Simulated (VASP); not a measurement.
Runs of VASP 6.6.1 on WF2. The structure is that of space group Fm-3m (No. 225), or close to it. The cells are those of the table. 

```tsv
spin	cell	gap on the mesh (eV)	pressure (GPa)
off	a = 3.604 Å, angles 60.0°, 3 atoms	(c)	26.8
off	a = 3.912 Å, angles 60.0°, 3 atoms	none	(a)
off	a = 3.738 Å, angles 60.0°, 3 atoms	-	5.8
collinear, ferromagnetic start	a = 3.790 Å, angles 60.0°, 3 atoms	none	19.5
off	a = 3.518 Å, angles 60.0°, 3 atoms	0.38	47.1
off	a = 3.790 Å, angles 60.0°, 3 atoms	none	0.2
off	a = 4.005 Å, angles 60.0°, 3 atoms	none	(b)
```

Alike in all rows: task single point; level PBE+U; potentials or basis VASP PAW PBE potentials, release 64 (W_sv, F); W d U = 6.2 eV; k mesh 10 × 10 × 10; cutoff (eV) 520; smearing gaussian 0.02 eV.

Problem. Estimate the missing entries.

Solution. (a) -9.0; (b) -13.3; (c) 0.21.

Caveats: spin-orbit coupling is left out, which moves the levels of the heavy elements; U without spin polarisation on a metal has little footing (some runs).

A k mesh can miss the band edges, and the runs leave out spin-orbit coupling on W.

A gap of «none» marks levels without a gap at the run's occupations.

Time and hardware: 7 timed runs behind this (PBE+U single point; inputs of 3 atoms) took 40 to 94 s of wall time each (median 49 s), on one MPI rank of Intel Xeon Platinum 8488C (Sapphire Rapids). Launch command: `mpirun -np 1 vasp_std > vasp.out`. The hosts were shared with other jobs.
